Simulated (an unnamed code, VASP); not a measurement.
## Two plane-wave programs on GaN

INCAR

```
SYSTEM = GaN
PREC = Accurate ; ENCUT = 520
EDIFF = 1E-6 ; ISMEAR = 0
SIGMA = 0.04 ; LREAL = .False.
LASPH = .True. ; NELM = 120
ALGO = Normal ; ISIF = 2
LWAVE = .False. ; LCHARG = .True.
LDIPOL = .True. ; IDIPOL = 3
DIPOL = 0.5 0.5 0.654 ; GGA = PS
IVDW = 13 ; LELF = .True.
LVHAR = .True. ; LVACPOTAV = .True.
NBANDS = 16 ; GGA_COMPAT = .False.
NELMDL = -8
```

The input KPOINTS:

```
regular mesh
0
Gamma
  12 12 1
  0 0 0
```

The input POSCAR:

```
GaN
1.0
    3.1513997413      0.0000000000      0.0000000000
   -1.5756998707      2.7291922334      0.0000000000
    0.0000000000      0.0000000000     21.3200000000
Ga N
1 1
Direct
    0.3333333333      0.6666666667      0.6531940807
    0.6666666667      0.3333333333      0.6543407114
```

Input for the unnamed code:

```yaml
crystal:
  lattice:
    - [3.1513997413, 0.0, 0.0]
    - [-1.5756998707, 2.7291922334, 0.0]
    - [0.0, 0.0, 21.32]
  atoms:
    - { symbol: Ga, position: [0.3333333333, 0.6666666667, 0.6531940807] }
    - { symbol: "N", position: [0.6666666667, 0.3333333333, 0.6543407114] }
basis:
  ecutwfc: 420
kpoints:
  mp_grid: { grid: [12, 12, 1] }
hamiltonian:
  xc: pbesol
  dispersion: d4
  pseudopotentials: { kind: paw, paw: { folder: soft_1 } }
scf:
  occupations: { method: gaussian, width: 0.04 }
  n_extra_bands: 6
  max_iter: 160
output:
  forces: true
  eigenvalues: true
  write_density: true
  write_potential: true
  elf: true
  volumetric_format: npy
efield:
  axis: 3
  dipole_correction: true
```

Alike in both runs: task single point; functional PBEsol; dispersion D4; k mesh 12 × 12 × 1; occupations gaussian, width 0.04 eV; no spin polarisation.

```csv
,VASP,unnamed code
version,VASP 6.6.1,unnamed code
potentials or method,"VASP PAW PBE potentials, release 64 (Ga_d, N), cutoff 520 eV","scalar-relativistic, plane waves, PAW"
valence electrons in the cell,18,18
```

The unnamed code gave:

| Quantity | Value |
| --- | --- |
| gap on the k mesh at the Fermi level (eV) | 2.50 |
| least direct gap on the mesh (eV) | 2.66 |
| rms of the force components (eV/Å) | 0.050 |

Problem. Estimate VASP's values.

Solution. gap on the k mesh at the Fermi level (eV): 2.50; least direct gap on the mesh (eV): 2.68; rms of the force components (eV/Å): 0.051.

VASP's potentials were made for PBE, not for PBEsol, and the unnamed code warns of the same on its side. Atom by atom the forces differ by 0.001 eV/Å (rms over components). The unnamed code's warnings: xc potential rough in thin density.

How long it took:

- unnamed code: 2.4 s of wall time on 2 threads of an Intel Xeon 6975P-C (Granite Rapids), started by `dft run input.yaml --threads 2 --pin off --max-ram 5120MiB --backend cpu --events-out ev --progress --plain --runs-dir out`.

Each run was timed once on a host shared with other jobs, which can slow it. A time includes anything else that the run computed. The unnamed code was a development build.
